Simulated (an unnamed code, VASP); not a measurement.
**One calculation of C, two programs**

```xyz
2
Lattice="0.0000 2.0716 3.8822 1.1968 0.0000 3.8822 1.1968 2.0716 0.0000" Properties=species:S:1:pos:R:3 pbc="T T T"
C     1.1968    0.6907    3.8822
C     1.1968    3.4524    3.8822
```

Change from the starting cell: volume 9.625 Å^3 an atom, stretch along c over the lengths across it, relative to the relaxed cell 1.1996.

Alike in both runs: task single point; functional PBEsol; dispersion D3(BJ); k mesh 18 × 18 × 18; occupations gaussian, width 0.03 eV; no spin polarisation.

```csv
,VASP,unnamed code
version,VASP 6.6.1,unnamed code
potentials or method,"VASP PAW PBE potentials, release 64 (C)","scalar-relativistic, plane waves, PAW"
plane-wave cutoff (eV),520,520
valence electrons in the cell,8,8
```

|  | VASP | unnamed code | unnamed code less VASP |
| --- | --- | --- | --- |
| gap on the k mesh at the Fermi level (eV) | 0.03 | 0.03 | 0.000 |
| least direct gap on the mesh (eV) | 0.05 | 0.05 | 0.000 |
| pressure (GPa) | 23.1 | 22.4 | -0.69 |
| traceless stress, the component that is largest in VASP (GPa) | -25.22 | -24.45 | +0.765 |
| rms of the force components (eV/Å) | 0.004 | 0.004 | +0.0001 |

VASP's potentials were made for PBE, not for PBEsol, and the unnamed code warns of the same on its side. Atom by atom the forces differ by 0.000 eV/Å (rms over components).

Run times:

|  | VASP | unnamed code |
| --- | --- | --- |
| wall time | not given | 24 s |
| run on | 1 core | 1 thread |
| processor | Intel Xeon Platinum 8488C (Sapphire Rapids) | Arm Neoverse N1 |
| launch command | `mpirun -np 1 vasp_std > vasp.out` | `dft run input.yaml --threads 1 --pin off --max-ram 2048MiB --backend cpu --events-out ev --progress --plain --runs-dir out` |

Each run was timed once on a shared host, so it is rough. A time includes anything else that the run computed. The unnamed code was a development build.
